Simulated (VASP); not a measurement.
# WS2 (P6_3/mmc) in VASP: further runs

WS2 is run at these levels: PBE; tasks: single point, relaxation of cell and atoms.

Program: VASP 6.6.1. These are calculated values, not measurements. Logs are shortened: lines on timing, memory, paths and dates and some standing lists are left out, and cuts for length are marked.

## Step 1: The cell of the first run

Symmetry: P6_3/mmc, No. 194, hexagonal system. The conventional cell has a = 3.188 Å, b = 3.188 Å, c = 14.871 Å, α = 90.00°, β = 90.00°, γ = 120.00°. W (site symmetry -6m2) has 6 S at 2.42 Å and 6 W at 3.19 Å within 3.2 Å. S (site symmetry 3m) has 3 W at 2.42 Å and 7 S at 3.14 to 3.19 Å within 3.2 Å.

## Step 2: Single point, PBE

Contents of INCAR:

```
SYSTEM = WS2
PREC     = Accurate       ! precision mode
ENCUT    = 520            ! plane-wave cutoff, eV
EDIFF    = 1E-6           ! SCF threshold, eV
ISMEAR   = 0              ! smearing method
SIGMA    = 0.02           ! smearing width, eV
LREAL    = .False.        ! projectors in reciprocal space
LASPH    = .True.         ! aspherical terms in the spheres
NELM     = 80             ! most SCF steps
ALGO     = Normal         ! electronic algorithm
ISIF     = 2              ! what is computed and relaxed
LWAVE    = .False.        ! write WAVECAR
LCHARG   = .False.        ! write CHGCAR
GGA      = PE             ! functional
NBANDS   = 35             ! bands
```

Contents of KPOINTS:

```
Automatic mesh
0
Gamma
  12 12 2
  0 0 0
```

Contents of POSCAR:

```
WS2
1.0
    3.1877751740      0.0000000029      0.0000000000
   -1.5938875895      2.7606942808      0.0000000000
    0.0000000000      0.0000000000     14.8712784403
W S
2 4
Direct
    0.3333333333      0.6666666667      0.2500000000
    0.6666666667      0.3333333333      0.7500000000
    0.3333333333      0.6666666667      0.6443541067
    0.6666666667      0.3333333333      0.1443541067
    0.3333333333      0.6666666667      0.8556458933
    0.6666666667      0.3333333333      0.3556458933
```

Potentials or basis: VASP PAW PBE potentials, release 64 (W_sv, S).

Command:

```sh
> cat potpaw_PBE.64/W_sv/POTCAR potpaw_PBE.64/S/POTCAR > POTCAR
> mpirun -np 1 vasp_std > vasp.out
```

OUTCAR:

```text
SYSTEM = WS2
   PREC = Accurate
   ENCUT = 520
   EDIFF = 1E-6
   ISMEAR = 0
   LREAL = .False.
   LASPH = .True.
   NELM = 80
   ISIF = 2
   GGA = PE

 ion  position               nearest neighbor table
   1  0.333  0.667  0.250-   4 2.42   6 2.42   4 2.42   6 2.42   4 2.42   6 2.42
   2  0.667  0.333  0.750-   3 2.42   5 2.42   3 2.42   5 2.42   3 2.42   5 2.42
   3  0.333  0.667  0.644-   2 2.42   2 2.42   2 2.42
   4  0.667  0.333  0.144-   1 2.42   1 2.42   1 2.42
   5  0.333  0.667  0.856-   2 2.42   2 2.42   2 2.42
   6  0.667  0.333  0.356-   1 2.42   1 2.42   1 2.42

  LATTYP: Found a hexagonal cell.
 ALAT       =     3.1877751740
 C/A-ratio  =     4.6650963850

  Lattice vectors:

 A1 = (   3.1877751740,   0.0000000029,   0.0000000000)
 A2 = (  -1.5938875895,   2.7606942808,   0.0000000000)
 A3 = (   0.0000000000,   0.0000000000,  14.8712784403)

Analysis of symmetry for initial positions (statically):
=====================================================================
 Subroutine PRICEL returns:
 Original cell was already a primitive cell.

 Routine SETGRP: Setting up the symmetry group for a
 hexagonal supercell.

 Subroutine GETGRP returns: Found 24 space group operations
 (whereof 12 operations were pure point group operations)
 out of a pool of 24 trial point group operations.

The static configuration has the point symmetry D_3d.
 The point group associated with its full space group is D_6h.

Analysis of symmetry for dynamics (positions and initial velocities):
=====================================================================
 Subroutine PRICEL returns:
 Original cell was already a primitive cell.

 Routine SETGRP: Setting up the symmetry group for a
 hexagonal supercell.

 Subroutine GETGRP returns: Found 24 space group operations
 (whereof 12 operations were pure point group operations)
 out of a pool of 24 trial point group operations.

The dynamic configuration has the point symmetry D_3d.
 The point group associated with its full space group is D_6h.

 Subroutine INISYM returns: Found 24 space group operations
 (whereof 12 operations are pure point group operations),
 and found     1 'primitive' translations

----------------------------------------------------------------------------------------

                                     Primitive cell

  volume of cell :     130.8743

  direct lattice vectors                    reciprocal lattice vectors
     3.187775174  0.000000003  0.000000000     0.313698409  0.181113861  0.000000000
    -1.593887589  2.760694281  0.000000000    -0.000000000  0.362227722  0.000000000
     0.000000000  0.000000000 14.871278440     0.000000000  0.000000000  0.067243714

  length of vectors
     3.187775174  3.187775174 14.871278440     0.362227722  0.362227722  0.067243714

  position of ions in fractional coordinates (direct lattice)
     0.333333333  0.666666667  0.250000000
     0.666666667  0.333333333  0.750000000
     0.333333333  0.666666667  0.644354107
     0.666666667  0.333333333  0.144354107
     0.333333333  0.666666667  0.855645893
     0.666666667  0.333333333  0.355645893

  ion indices of the primitive-cell ions
   primitive index   ion index
                 1           1
                 2           2
                 3           3
                 4           4
                 5           5
                 6           6

----------------------------------------------------------------------------------------

 KPOINTS: Automatic mesh

Automatic generation of k-mesh.
 Grid dimensions read from file:
 generate k-points for:   12   12    2

 Generating k-lattice:

  Cartesian coordinates                     Fractional coordinates (reciprocal lattice)
     0.026141534  0.015092822  0.000000000     0.083333333  0.000000000  0.000000000
    -0.000000000  0.030185643  0.000000000     0.000000000  0.083333333  0.000000000
     0.000000000  0.000000000  0.033621857     0.000000000  0.000000000  0.500000000

  Length of vectors
     0.030185643  0.030185643  0.033621857

  Shift w.r.t. Gamma in fractional coordinates (k-lattice)
     0.000000000  0.000000000  0.000000000

 Subroutine IBZKPT returns following result:
 ===========================================

 Found     38 irreducible k-points:

 Following reciprocal coordinates:
            Coordinates               Weight
  0.000000  0.000000  0.000000      1.000000
  0.083333  0.000000  0.000000      6.000000
  0.166667  0.000000  0.000000      6.000000
  0.250000  0.000000  0.000000      6.000000
  0.333333  0.000000  0.000000      6.000000
  0.416667  0.000000  0.000000      6.000000
[... 16 lines left out ...]
  0.250000  0.000000  0.500000      6.000000
  0.333333  0.000000  0.500000      6.000000
 [... further k-points ...]
   k-points           NKPTS =     38   k-points in BZ     NKDIM =     38   number of bands    NBANDS=     35
   number of dos      NEDOS =    301   number of ions     NIONS =      6
   total plane-waves  NPLWV =  64512
   dimension x,y,z NGX =    24 NGY =   24 NGZ =  112
   dimension x,y,z NGXF=    48 NGYF=   48 NGZF=  224
   ions per type =               2   4
   NGX,Y,Z   is equivalent  to a cutoff of  12.52, 12.52, 12.52 a.u.
   NGXF,Y,Z  is equivalent  to a cutoff of  25.03, 25.03, 25.04 a.u.
 SYSTEM =  WS2
   PREC   = accura    normal or accurate (medium, high low for compatibility)
   ISTART =      0    job   : 0-new  1-cont  2-samecut
   ICHARG =      2    charge: 1-file 2-atom 10-const
   ISPIN  =      1    spin polarized calculation?
   LNONCOLLINEAR =      F non collinear calculations
   LSORBIT =      F    spin-orbit coupling
   LASPH  =      T    aspherical Exc in radial PAW
   ENCUT  =  520.0 eV  38.22 Ry    6.18 a.u.   5.93  5.93 27.65*2*pi/ulx,y,z
   NELM   =     80;   NELMIN=  2; NELMDL= -5     # of ELM steps
   EDIFF  = 0.1E-05   stopping-criterion for ELM
   LREAL  =      F    real-space projection
   EDIFFG = 0.1E-04   stopping-criterion for IOM
   NSW    =      0    number of steps for IOM
   IBRION =     -1    ionic relax: 0-MD 1-quasi-New 2-CG
   NFREE  =      0    steps in history (QN), initial steepest desc. (CG)
   ISIF   =      2    stress and relaxation
   ISYM   =      2    0-nonsym 1-usesym 2-fastsym
   POTIM  = 0.5000    time-step for ionic-motion
   TEBEG  =    0.0;   TEEND  =   0.0 temperature during run
   PSTRESS=    0.0 pullay stress
   NELECT =      52.0000    total number of electrons
   NUPDOWN=      -1.0000    fix difference up-down
   EMIN   =  10.00;   EMAX   =-10.00  energy-range for DOS
   EFERMI =   0.00;   METHOD = LEGACY
   ISMEAR =     0;   SIGMA  =   0.02  broadening in eV -4-tet -1-fermi 0-gaus
   EFERMI_NEDOS =   21; number of points for ismear=-14 and -15
   IALGO  =     38    algorithm
   IMIX   =      4    mixing-type and parameters
     AMIX     =   0.40;   BMIX     =  1.00
     AMIX_MAG =   1.60;   BMIX_MAG =  1.00
  volume/ion in A,a.u.               =      21.81       147.20
  Fermi-wavevector in a.u.,A,eV,Ry     =   1.203533  2.274347 19.707911  1.448491
  Thomas-Fermi vector in A             =   2.339283
   LORBIT       =      0    0 simple, 1 ext, 2 COOP (PROOUT), +10 PAW based schemes
   GGA     = PE    functional components
   LHFCALC =     F    Hartree Fock is set to
   AEXX    =    0.0000 exact exchange contribution
   IVDW    =     0    specifies the selected vdW correction
   LEPSILON=     F    determine dielectric tensor
   LRPA    =     F    only Hartree local field effects (RPA)
 non-spin polarized calculation
 Gauss-broadening in eV      SIGMA  =   0.02
  energy-cutoff  :      520.00
  volume of cell :      130.87
 maximum number of plane-waves:      3558
 NGX is ok and might be reduce to    24
   NGX = 11   NGY = 11   NGZ = 55

 number of electron      52.0000001 magnetization

 Free energy of the ion-electron system (eV)
  ---------------------------------------------------
  ext. energy  EPLUGINS =         0.00000000
  ---------------------------------------------------
  free energy    TOTEN  =       -47.36393711 eV

  energy without entropy =      -47.36393711  energy(sigma->0) =      -47.36393711

 E-fermi :   5.0087     XC(G=0):  -9.4940

 val. band max:        4.6793796608   @ k =   0.0000   0.0000   0.0000
 cond. band min:       6.3211686928   @ k =   0.3333   0.3333   0.0000
 fundamental gap:      1.6417890320
 Fermi energy:         5.0086710264

 k-point     1 :       0.0000    0.0000    0.0000
  band No.  band energies     occupation
      1     -69.5334      2.00000
      2     -69.5334      2.00000
      3     -33.7614      2.00000
      4     -33.7614      2.00000
      5     -33.6175      2.00000
      6     -33.6175      2.00000
[... 27 lines left out ...]
     34       7.5329      0.00000
     35       9.5432      0.00000

 k-point     2 :       0.0833    0.0000    0.0000
  band No.  band energies     occupation
      1     -69.5323      2.00000
      2     -69.5323      2.00000
      3     -33.7574      2.00000
      4     -33.7574      2.00000
      5     -33.6397      2.00000
      6     -33.6397      2.00000
[... 27 lines left out ...]
     34       7.5924      0.00000
     35      10.0240      0.00000

 k-point     3 :       0.1667    0.0000    0.0000
  band No.  band energies     occupation
      1     -69.5293      2.00000
      2     -69.5293      2.00000
      3     -33.7465      2.00000
      4     -33.7465      2.00000
      5     -33.7001      2.00000
      6     -33.7001      2.00000
[... 27 lines left out ...]
     34       8.0820      0.00000
     35      10.8172      0.00000
[... 723 lines left out ...]
 k-point    23 :       0.2500    0.0000    0.5000
  band No.  band energies     occupation
      1     -69.5253      2.00000
      2     -69.5253      2.00000
      3     -33.7815      2.00000
      4     -33.7815      2.00000
      5     -33.7316      2.00000
      6     -33.7316      2.00000
[... 27 lines left out ...]
     34       8.5810      0.00000
     35      11.3898      0.00000

 k-point    24 :       0.3333    0.0000    0.5000
  band No.  band energies     occupation
      1     -69.5212      2.00000
      2     -69.5212      2.00000
      3     -33.8619      2.00000
      4     -33.8619      2.00000
      5     -33.7167      2.00000
      6     -33.7167      2.00000
[... 27 lines left out ...]
     34       8.9467      0.00000
     35      11.1540      0.00000

 [... further k-points ...]
[... 5 lines left out ...]
  --------------------------------------------------------------------------------------
  -------------------------------------------------------------------------------------
  Total       -0.0298889     -0.0298889     -0.0336059     -0.0000000     -0.0000000      0.0000000
  in kB       -0.3659034     -0.3659034     -0.4114067     -0.0000000     -0.0000000      0.0000000
  external PRESSURE =      -0.3810712 kB  Pullay stress =       0.0000000 kB

 VOLUME and BASIS-vectors are now :
 -----------------------------------------------------------------------------
  energy-cutoff  :      520.00
  volume of cell :      130.87
      direct lattice vectors                 reciprocal lattice vectors
     3.187775174  0.000000003  0.000000000     0.313698409  0.181113861  0.000000000
    -1.593887589  2.760694281  0.000000000    -0.000000000  0.362227722  0.000000000
     0.000000000  0.000000000 14.871278440     0.000000000  0.000000000  0.067243714

 POSITION                                       TOTAL-FORCE (eV/Angst)
 -----------------------------------------------------------------------------------
     -0.00000      1.84046      3.71782         0.000000     -0.000000     -0.000000
      1.59389      0.92023     11.15346        -0.000000      0.000000     -0.000000
     -0.00000      1.84046      9.58237        -0.000000     -0.000000     -0.002596
      1.59389      0.92023      2.14673         0.000000      0.000000     -0.002596
     -0.00000      1.84046     12.72455        -0.000000     -0.000000      0.002596
      1.59389      0.92023      5.28891         0.000000      0.000000      0.002596
 -----------------------------------------------------------------------------------
    total drift:                               -0.000000      0.000000     -0.000000

  FREE ENERGIE OF THE ION-ELECTRON SYSTEM (eV)
  ---------------------------------------------------
  free  energy   TOTEN  =       -47.3639371140 eV

  energy  without entropy=      -47.3639371140  energy(sigma->0) =      -47.36393711
```

Run time: 2.3 min. Hardware: 1 thread of Intel Xeon 6975P-C, shared host; peak memory 0.32 GiB.

What came out:

```yaml
Free_energy: -47.3639 eV
Pressure: 0.0 GPa
Band_gap_on_the_k_mesh: 1.64 eV, indirect (least direct gap 1.80 eV)
```

Forces on the atoms (eV/Å):
```
W    0.000  0.000  0.000
W    0.000  0.000  0.000
S    0.000  0.000 -0.003
S    0.000  0.000 -0.003
S    0.000  0.000  0.003
S    0.000  0.000  0.003
```

Caveat: spin-orbit coupling is left out, which moves the levels of the heavy elements; this functional lacks dispersion, which binds the layers, so the pressure and a relaxed spacing across them are unreliable.

## Step 3: Relaxation of cell and atoms, PBE

Contents of INCAR:

```
SYSTEM = WS2
PREC = Accurate
ENCUT = 600
EDIFF = 1E-6
ISMEAR = 0
SIGMA = 0.02
LREAL = .FALSE.
LASPH = .TRUE.
NELM = 100
ALGO = Normal
ISIF = 3
LWAVE = .FALSE.
LCHARG = .FALSE.
GGA = PE
IBRION = 2
NSW = 100
EDIFFG = -0.005
```

Contents of KPOINTS:

```
regular mesh
0
G
  12 12 2
  0 0 0
```

POSCAR is that of step 2.

Potentials or basis: VASP PAW PBE potentials, release 64 (W_sv, S).

Command:

```sh
> cat potpaw_PBE.64/W_sv/POTCAR potpaw_PBE.64/S/POTCAR > POTCAR
> mpirun -np 1 vasp_std > vasp.out
```

It took 3.5 min on 1 thread of Intel Xeon 6975P-C, shared host; peak memory 0.39 GiB.

The run converged. Its results:

```
Free energy             : -47.3656 eV
Pressure after relaxing : 0.0 GPa
Band gap on the k mesh  : 1.64 eV, indirect (least direct gap 1.80 eV)
```

Final structure:
```xyz
6
Lattice="3.1878 0.0000 0.0000 -1.5939 2.7607 0.0000 0.0000 0.0000 14.8713" Properties=species:S:1:pos:R:3 pbc="T T T"
W     0.0000    1.8405    3.7178
W     1.5939    0.9202   11.1535
S     0.0000    1.8405    9.5824
S     1.5939    0.9202    2.1467
S     0.0000    1.8405   12.7245
S     1.5939    0.9202    5.2889
```

Levels at points of the mesh, in eV from the valence-band top:
| k point | band 23 | band 24 | band 25 | band 26 | band 27 | band 28 | band 29 | band 30 |
| --- | --- | --- | --- | --- | --- | --- | --- | --- |
| (0.00, 0.00, 0.00) | -1.78 | -1.78 | -0.41 | 0.00 | 2.70 | 2.70 | 2.71 | 2.75 |
| (0.50, 0.00, 0.00) | -1.45 | -1.44 | -1.10 | -1.09 | 2.66 | 2.67 | 3.08 | 3.14 |
| (0.00, 0.00, 0.50) | -1.79 | -1.79 | -0.18 | -0.18 | 2.70 | 2.70 | 2.70 | 2.72 |
| (0.50, 0.00, 0.50) | -1.45 | -1.45 | -1.10 | -1.10 | 2.66 | 2.66 | 3.11 | 3.11 |

Caveat: the relaxation stopped at its first step, so nothing moved; spin-orbit coupling is left out, which moves the levels of the heavy elements; this functional lacks dispersion, which binds the layers, so the pressure and a relaxed spacing across them are unreliable. Expect the measured gap to be larger: semilocal functionals such as PBE lack the derivative discontinuity.
